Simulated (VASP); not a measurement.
Input of a VASP 6.6.1 run:

The input INCAR:

```
PREC = Accurate
ENCUT = 600
EDIFF = 1E-6
ISMEAR = 0
SIGMA = 0.15
LREAL = False
LASPH = True
NELM = 120
ALGO = Normal
ISIF = 2
LWAVE = False
LCHARG = False
GGA = PE
NBANDS = 37
GGA_COMPAT = False
```

File KPOINTS:

```
Automatic mesh
0
Gamma
  3 3 3
```

The input POSCAR:

```
Y2PdO4
1.0
    2.2209693040      1.2822772255      7.2073652319
   -2.2209693040      1.2822772255      7.2073652319
    0.0000000000     -2.5645544510      7.2073652319
Y Pd O
2 1 4
Direct
    0.4117902231      0.4117902231      0.4117902231
    0.5882097769      0.5882097769      0.5882097769
    0.0000000000      0.0000000000      0.0000000000
    0.5000000000      0.5000000000      0.5000000000
    0.0000000000      0.0000000000      0.5000000000
    0.5000000000      0.0000000000      0.0000000000
    0.0000000000      0.5000000000      0.0000000000
```

Potentials or basis: VASP PAW PBE potentials, release 64 (Y_sv, Pd, O).

Run with:

```sh
$ cat potpaw_PBE.64/Y_sv/POTCAR potpaw_PBE.64/Pd/POTCAR potpaw_PBE.64/O/POTCAR > POTCAR
$ mpirun -np 1 vasp_std > vasp.out
```

**Question.** Predict the largest force.

**Answer.** 0.075 eV/Å.

**Question.** Estimate the band gap on the k mesh.

**Answer.** Zero (bands 28 and 29 overlap by 0.52 eV).

**Question.** Estimate the pressure.

**Answer.** 0.1 GPa.

Forces on the atoms (eV/Å):
```
Y    0.000  0.000 -0.075
Y    0.000  0.000  0.075
Pd   0.000  0.000  0.000
O    0.000  0.000  0.000
O    0.000  0.000  0.000
O    0.000  0.000  0.000
O    0.000  0.000  0.000
```

Caveat: the k points lie up to 0.55 Å⁻¹ apart, too coarse for converged energies and pressures of a metal.

The PBE single point behind this (7 atoms in its input) took 4.5 min on one MPI rank of Intel Xeon 8481C. The host was shared with other jobs, which can slow a run.
